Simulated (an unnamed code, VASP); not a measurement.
## WSe2: VASP beside the unnamed code

```
W Se
1.0
     3.31794    0.00000    0.00000
    -1.65897    2.70101    0.00000
     0.00000    0.00000   16.65814
W Se
1 2
Direct
  0.00000 0.00000 0.00000
  0.33333 0.66667 0.09979
  0.33333 0.66667 0.90021
```

Change from the starting cell: strain -0.0600 x Voigt [0, 1, 0, 0, 0, 0], atoms carried along.

Alike in both runs: task single point; functional PBEsol; k mesh 12 × 12 × 2; occupations gaussian, width 0.05 eV; no spin polarisation.

|  | VASP | unnamed code |
| --- | --- | --- |
| version | VASP 6.6.1 | unnamed code |
| potentials or method | VASP PAW PBE potentials, release 64 (W_sv, Se) | scalar-relativistic, plane waves, PAW |
| plane-wave cutoff (eV) | 520 | 420 |
| valence electrons in the cell | 26 | 46 |

The unnamed code gave:

* gap on the k mesh at the Fermi level (eV): 1.70
* least direct gap on the mesh (eV): 1.83
* rms of the force components (eV/Å): 0.374

What did VASP give for the same quantities?

gap on the k mesh at the Fermi level (eV): 1.70; least direct gap on the mesh (eV): 1.83; rms of the force components (eV/Å): 0.402.

VASP's potentials were made for PBE, not for PBEsol. Atom by atom the forces differ by 0.034 eV/Å (rms over components). The functional is the same, so the differences come from potentials, cutoffs and numerics. VASP's potentials hold 26 valence electrons a cell and the unnamed code's 46, so a difference there can come from the potentials and not from the codes.

Neither program's run includes spin-orbit coupling.

Time and hardware:

- unnamed code: 47 s of wall time on 1 thread of an Intel Xeon at 2.5 GHz (Skylake/Cascade Lake), started by `dft run input.yaml --threads 1 --pin off --max-ram 2560MiB --backend cpu --events-out ev --progress --plain --runs-dir out`.

Each run was timed once on a shared host, so it is rough. A time includes anything else that the run computed. The unnamed code was a development build. These times show the scale of the cost.
